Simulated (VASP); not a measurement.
A run of VASP 6.6.1:

Contents of POSCAR:

```
AlN
1.0
    3.0774935359      0.0000000000      0.0000000000
   -1.5387467680      2.6651875821      0.0000000000
    0.0000000000      0.0000000000      4.9211989766
Al N
2 2
Direct
    0.3333333333      0.6666666667     -0.0010644471
    0.6666666667      0.3333333333      0.4989355529
    0.3333333333      0.6666666667      0.3810644471
    0.6666666667      0.3333333333      0.8810644471
```

Contents of INCAR.step1:

```
PREC = Accurate
ENCUT = 520
ISMEAR = 0
SIGMA = 0.02
LREAL = False
LASPH = True
NELM = 60
NBANDS = 16
GGA = PE
ALGO = Normal
EDIFF = 1E-4
LWAVE = True
LCHARG = False
```

File INCAR.step2:

```
PREC = Accurate
ENCUT = 520
EDIFF = 1E-6
ISMEAR = 0
SIGMA = 0.02
LREAL = False
LASPH = True
NELM = 60
ALGO = Normal
ISIF = 2
LWAVE = False
LCHARG = False
METAGGA = R2SCAN
LMIXTAU = True
NBANDS = 16
ISTART = 1
```

The input KPOINTS:

```
regular mesh
0
Gamma
  12 12 6
```

Potentials or basis: VASP PAW PBE potentials, release 64 (Al, N).

Run with:

```console
$ cat potpaw_PBE.64/Al/POTCAR potpaw_PBE.64/N/POTCAR > POTCAR
$ cp INCAR.step1 INCAR
$ mpirun -np 1 vasp_std > vasp.out
$ cp INCAR.step2 INCAR
$ mpirun -np 1 vasp_std > vasp.out
```

Hardware: 1 thread of Intel Xeon 8481C, with other jobs on the host.

Question: How long does it take, and how much memory?

Answer: It took 68 s on 1 thread of Intel Xeon 8481C (shared host), peak memory 0.19 GiB. Counts: k points 76.
